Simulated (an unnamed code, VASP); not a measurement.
# SiGeTe2S2 in VASP and in the unnamed code

```
CELL_PARAMETERS angstrom
4.83761 0.00000 0.00000
0.00000 4.83761 0.00000
0.00000 0.00000 7.22039
ATOMIC_POSITIONS crystal
Si 0.50000 0.50000 0.50000
Ge 0.00000 0.00000 0.50000
Te 0.00000 0.00000 0.74978
Te 0.00000 0.00000 0.25022
S 0.00000 0.50000 0.50000
S 0.50000 0.00000 0.50000
```

Alike in both runs: task single point; functional PBE; k mesh 4 × 4 × 4; occupations gaussian, width 0.1 eV; no spin polarisation.

|  | VASP | unnamed code |
| --- | --- | --- |
| version | VASP 6.6.1 | unnamed code |
| potentials or method | VASP PAW PBE potentials, release 64 (Si, Ge_d, Te, S) | scalar-relativistic, plane waves, PAW |
| plane-wave cutoff (eV) | 520 | 420 |
| valence electrons in the cell | 42 | 62 |

The unnamed code gave:

| Quantity | Value |
| --- | --- |
| gap on the k mesh at the Fermi level (eV) | none |
| rms of the force components (eV/Å) | 11.365 |

Task: What did VASP give for the same quantities?

Result: gap on the k mesh at the Fermi level (eV): none; rms of the force components (eV/Å): 11.846.

Atom by atom the forces differ by 0.480 eV/Å (rms over components). A gap of «none» marks a metal or a gap that the smearing closes. VASP's potentials hold 42 valence electrons a cell and the unnamed code's 62, so a difference there can come from the potentials and not from the codes.

Neither program's run includes spin-orbit coupling.

Cost of the runs:

|  | VASP | unnamed code |
| --- | --- | --- |
| wall time | not given | 9.1 s |
| run on | 1 core | 1 thread |
| processor | Intel Xeon Platinum 8488C (Sapphire Rapids) | Arm Neoverse V1 |
| launch command | `mpirun -np 1 vasp_std > vasp.out` | `dft run input.yaml --threads 1 --pin off --max-ram 2560MiB --backend cpu --events-out ev --progress --plain --runs-dir out` |

Each time is that of a single run on a host shared with other jobs, which can slow it. A time includes anything else that the run computed. The unnamed code was a development build. These times show the scale of the cost.
